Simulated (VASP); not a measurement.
Wanted: the native input for a VASP 6.6.1 run.

- Task: single point
- Functional: PBE
- Potentials or basis: VASP PAW PBE potentials, release 64 (Rb_sv, Zn)
- Cutoff: 500 eV
- k mesh: 3 × 3 × 3
- Occupations: gaussian, width 0.1 eV
- Spin: no spin polarisation
- Dipole correction: no
- Further INCAR settings: ALGO = Normal; EDIFF = 1e-06; NBANDS = 34

The structure of Rb3Zn2 lies in POSCAR:

```
Rb3Zn2
1.0
    4.2464754157      2.4517037244      4.1378748909
   -4.2464754157      2.4517037244      4.1378748909
    0.0000000000     -4.9034074488      4.1378748909
Rb Zn
3 2
Direct
    0.0000000000      0.5000000000      0.0000000000
    0.0000000000      0.0000000000      0.5000000000
    0.5000000000      0.0000000000      0.0000000000
    0.6021137601      0.6021137601      0.6021137601
    0.3978862399      0.3978862399      0.3978862399
```

The cell was generated, and may not be a known phase.

These files were run (other wordings do the same):

INCAR

```
ALGO = Normal
EDIFF = 1E-6
ENCUT = 500
GGA = PE
GGA_COMPAT = False
ISIF = 2
ISMEAR = 0
LASPH = True
LCHARG = True
LELF = True
LREAL = False
LVHAR = True
LWAVE = False
NBANDS = 34
NELM = 120
PREC = Accurate
SIGMA = 0.1
```

KPOINTS

```
k-points
0
Gamma
  3 3 3
```

Potentials or basis: VASP PAW PBE potentials, release 64 (Rb_sv, Zn).

Command:

```bash
$ cat potpaw_PBE.64/Rb_sv/POTCAR potpaw_PBE.64/Zn/POTCAR > POTCAR
$ mpirun -np 1 vasp_std > vasp.out
```

Results of the run:

- Pressure: 0.0 GPa
- Largest force: 0.015 eV/Å
- Band gap on the k mesh: zero (an odd number of electrons rules out a gap without spin polarisation)

Wall time 27 s on 1 thread of Intel(R) Xeon(R) Processor (Emerald Rapids), with other jobs on the host, peak memory 0.32 GiB.
